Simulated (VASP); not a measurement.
# WS2 in VASP: a series of runs, part 2 of 2

VASP 6.6.1. The steps go on from the part before.

## Step 3: Single point, PBEsol+D3(BJ)

The input, INCAR:

```
SYSTEM = WS2
PREC = Accurate ; ENCUT = 520
EDIFF = 1E-6 ; ISMEAR = 0
SIGMA = 0.05 ; LREAL = .FALSE.
LASPH = .TRUE. ; NELM = 80
ALGO = Normal ; ISIF = 2
LWAVE = .FALSE. ; LCHARG = .TRUE.
GGA = PS ; IVDW = 12
LELF = .TRUE. ; LVHAR = .TRUE.
NBANDS = 20
```

The input, KPOINTS:

```
Automatic mesh
0
G
  12 12 2
  0 0 0
```

The input, POSCAR:

```
WS2
1.0
    3.1237017326      0.0000000000      0.0000000000
   -1.5618508663      2.7052050543      0.0000000000
    0.0000000000      0.0000000000     16.9362771992
W S
1 2
Direct
    0.3333333333      0.6666666667      0.0000000000
    0.6666666667      0.3333333333      0.9071447969
    0.6666666667      0.3333333333      0.0928552031
```

Potentials or basis: VASP PAW PBE potentials, release 64 (W_sv, S).

Launch:

```bash
$ cat potpaw_PBE.64/W_sv/POTCAR potpaw_PBE.64/S/POTCAR > POTCAR
$ mpirun -np 1 vasp_std > vasp.out
```

OUTCAR:

```text
SYSTEM = WS2
   PREC = Accurate
   ENCUT = 520
   EDIFF = 1E-6
   ISMEAR = 0
   LREAL = .FALSE.
   LASPH = .TRUE.
   NELM = 80
   ISIF = 2
   GGA = PS
   IVDW = 12
 IVDW          = 12

 ion  position               nearest neighbor table
   1  0.333  0.667  0.000-   2 2.39   3 2.39   2 2.39   3 2.39   2 2.39   3 2.39
   2  0.667  0.333  0.907-   1 2.39   1 2.39   1 2.39
   3  0.667  0.333  0.093-   1 2.39   1 2.39   1 2.39

  LATTYP: Found a hexagonal cell.
 ALAT       =     3.1237017326
 C/A-ratio  =     5.4218611919
[... 746 lines left out ...]

 Edisp (eV)   -0.75950

 E8    (eV) :    -0.5105

  FORCE on cell =-STRESS in cart. coord.  units (eV):
  Direction    XX          YY          ZZ          XY          YZ          ZX
  --------------------------------------------------------------------------------------
  -------------------------------------------------------------------------------------
  Total       0.03169     0.03169     0.01791     0.00000     0.00000    -0.00000
  in kB       0.35479     0.35479     0.20053     0.00000     0.00000    -0.00000
  external pressure =        0.30 kB  Pullay stress =        0.00 kB

 VOLUME and BASIS-vectors are now :
 -----------------------------------------------------------------------------
  energy-cutoff  :      520.00
  volume of cell :      143.12
      direct lattice vectors                 reciprocal lattice vectors
     3.123701733  0.000000000  0.000000000     0.320132998  0.184828872  0.000000000
    -1.561850866  2.705205054  0.000000000     0.000000000  0.369657745  0.000000000
     0.000000000  0.000000000 16.936277199     0.000000000  0.000000000  0.059044853

 POSITION                                       TOTAL-FORCE (eV/Angst)
 -----------------------------------------------------------------------------------
     -0.00000      1.80347      0.00000        -0.000000      0.000000      0.000000
      1.56185      0.90174     15.36366        -0.000000      0.000000     -0.019254
      1.56185      0.90174      1.57262         0.000000      0.000000      0.019254
 -----------------------------------------------------------------------------------
    total drift:                               -0.000000      0.000000      0.000000

  FREE ENERGIE OF THE ION-ELECTRON SYSTEM (eV)
  ---------------------------------------------------
  free  energy   TOTEN  =       -26.0028267992 eV

  energy  without entropy=      -26.0028267992  energy(sigma->0) =      -26.00282680
```

OSZICAR:

```text
N       E                     dE             d eps       ncg     rms          rms(c)
DAV:   1     0.174166192139E+03    0.17417E+03   -0.13989E+04  1824   0.109E+03
DAV:   2    -0.132645777971E+02   -0.18743E+03   -0.18209E+03  1996   0.258E+02
DAV:   3    -0.262745435033E+02   -0.13010E+02   -0.12916E+02  1972   0.664E+01
[... 14 lines left out ...]
DAV:  18    -0.252433114636E+02   -0.41974E-04   -0.28755E-06  1512   0.596E-03    0.326E-03
DAV:  19    -0.252433226657E+02   -0.11202E-04   -0.75022E-07  1648   0.287E-03    0.318E-03
DAV:  20    -0.252433253466E+02   -0.26809E-05   -0.12289E-07  1404   0.124E-03    0.136E-03
DAV:  21    -0.252433264375E+02   -0.10908E-05   -0.56012E-08  1232   0.921E-04    0.519E-04
DAV:  22    -0.252433266503E+02   -0.21286E-06   -0.71576E-09  1120   0.391E-04
   1 F= -.26002827E+02 E0= -.26002827E+02  d E =-.280668E-39
```

It took 1.8 min on 1 thread of AMD EPYC 7R13 (Zen 3), shared host; peak memory 0.28 GiB.

What came out:

```yaml
Free_energy: -26.0028 eV
Largest_force: 0.019 eV/Å
Band_gap_on_the_k_mesh: 1.99 eV (least direct gap 2.04 eV)
Dispersion_energy_per_atom: -0.253 eV
```

Forces on the atoms (eV/Å):
```
W    0.000  0.000  0.000
S    0.000  0.000 -0.019
S    0.000  0.000  0.019
```

Levels at points of the mesh, in eV from the valence-band top:
```tsv
k point	band 10	band 11	band 12	band 13	band 14	band 15	band 16	band 17
(0.00, 0.00, 0.00)	-2.28	-1.52	-1.52	-0.22	3.05	3.05	3.20	3.20
(0.50, 0.00, 0.00)	-3.43	-2.26	-1.13	-0.99	3.11	3.48	4.10	4.90
(0.00, 0.00, 0.50)	-2.28	-1.52	-1.52	-0.22	3.05	3.05	3.20	3.20
(0.50, 0.00, 0.50)	-3.43	-2.26	-1.13	-0.99	3.11	3.48	4.10	4.90
```

Caveat: the PAW data sets were made with another functional, which shifts forces and pressure a little; spin-orbit coupling is left out, which moves the levels of the heavy elements.

## Step 4: Relaxation of cell and atoms, PBEsol+D3(BJ)

This run uses another cell than the first one.

The input, INCAR:

```
PREC = Accurate ; ENCUT = 600
EDIFF = 1E-7 ; ISMEAR = 0
SIGMA = 0.02 ; LREAL = F
LASPH = T ; NELM = 80
ALGO = Normal ; ISIF = 3
LWAVE = F ; LCHARG = F
GGA = PS ; IVDW = 12
IBRION = 2 ; NSW = 100
EDIFFG = -0.005
```

The input, KPOINTS:

```
regular mesh
0
Gamma
  12 12 2
```

The input, POSCAR:

```
WS2
1.0
    3.1835163552      0.0000000000      0.0000000000
   -1.5917581776      2.7570060369      0.0000000000
    0.0000000000      0.0000000000     16.9505778900
W S
1 2
Direct
    0.3333333300      0.6666666700      0.0000000000
    0.6666666700      0.3333333300      0.9079994900
    0.6666666700      0.3333333300      0.0920005100
```

Launch:

```bash
$ cat potpaw_PBE.64/W_sv/POTCAR potpaw_PBE.64/S/POTCAR > POTCAR
$ mpirun -np 1 vasp_std > vasp.out
```

Wall time 12 min (1 thread of AMD EPYC 7R13 (Zen 3), shared host); peak memory 0.39 GiB.

The run converged. Its results:

- Free energy: -26.0039 eV
- Relaxed cell: a = 3.125 Å, b = 3.125 Å, c = 17.036 Å, α = 90.00°, β = 90.00°, γ = 120.00°
- Space group after relaxing (to 0.1 Å): P-6m2 (No. 187)
- Energy gained by relaxing: 11.9 meV/atom
- Ionic steps: 10
- Largest force after relaxing: 0.004 eV/Å
- Band gap on the k mesh: 1.99 eV (least direct gap 2.04 eV)
- Dispersion energy per atom: -0.253 eV

Forces in eV/Å, atoms in the order of the input:
```
W    0.000  0.000  0.000
S    0.000  0.000 -0.004
S    0.000  0.000  0.004
```

Step by step:
| step | energy change (eV) | largest force (eV/Å) | pressure (GPa) | volume (Å³) |
| --- | --- | --- | --- | --- |
| 1 | 0.0000 | 0.1548 | -1.62 | 148.77 |
| 2 | 0.0395 | 1.1223 | 3.49 | 138.21 |
| 3 | -0.0278 | 0.3135 | 0.19 | 144.53 |
| 4 | -0.0340 | 0.1403 | -0.12 | 143.93 |
| 5 | -0.0356 | 0.0022 | -0.03 | 144.12 |
| 6 | -0.0356 | 0.0145 | 0.04 | 143.95 |
| 7 | -0.0356 | 0.0055 | 0.00 | 144.04 |
| 8 | -0.0356 | 0.0051 | 0.00 | 144.05 |
| 9 | -0.0356 | 0.0015 | -0.02 | 144.08 |
| 10 | -0.0356 | 0.0044 | 0.00 | 144.05 |

Final structure:
```xyz
3
Lattice="3.1247 0.0000 0.0000 -1.5624 2.7061 0.0000 0.0000 0.0000 17.0359" Properties=species:S:1:pos:R:3 pbc="T T T"
W     0.0000    1.8041    0.0000
S     1.5624    0.9020   15.4630
S     1.5624    0.9020    1.5729
```

Levels at points of the mesh, in eV from the valence-band top:
| k point | band 11 | band 12 | band 13 | band 14 | band 15 | band 16 |
| --- | --- | --- | --- | --- | --- | --- |
| (0.00, 0.00, 0.00) | -1.52 | -1.52 | -0.22 | 3.04 | 3.04 | 3.20 |
| (0.50, 0.00, 0.00) | -2.26 | -1.13 | -0.99 | 3.11 | 3.48 | 4.09 |
| (0.00, 0.00, 0.50) | -1.52 | -1.52 | -0.22 | 3.04 | 3.04 | 3.20 |
| (0.50, 0.00, 0.50) | -2.26 | -1.13 | -0.99 | 3.11 | 3.48 | 4.09 |

Caveat: the PAW data sets were made with another functional, which shifts forces and pressure a little; spin-orbit coupling is left out, which moves the levels of the heavy elements.

## Step 5: The runs side by side

| task | cell | cutoff (eV) | smearing | gap on the mesh (eV) | largest force (eV/Å) |
| --- | --- | --- | --- | --- | --- |
| single point | a = 3.124, b = 3.124, c = 16.936 Å, angles 90.0, 90.0, 120.0°, 3 atoms, atomic positions A | 520 | gaussian 0.02 eV | 1.99 | 0.02 |
| single point | a = 3.124, b = 3.124, c = 16.936 Å, angles 90.0, 90.0, 120.0°, 3 atoms, atomic positions A | 520 | gaussian 0.05 eV | 1.99 | 0.02 |
| relaxation of cell and atoms | relaxed from a = 3.184, b = 3.184, c = 16.951 Å, angles 90.0, 90.0, 120.0°, 3 atoms, atomic positions B | 600 | gaussian 0.02 eV | 1.99 | - |

Alike in all rows: level PBEsol+D3(BJ); potentials or basis VASP PAW PBE potentials, release 64 (W_sv, S); no spin polarisation; k mesh 12 × 12 × 2.

Caveats: the PAW data sets were made with another functional, which shifts forces and pressure a little; spin-orbit coupling is left out, which moves the levels of the heavy elements.

Total energies depend on the potentials used, so only differences within one code and one set of settings carry meaning.
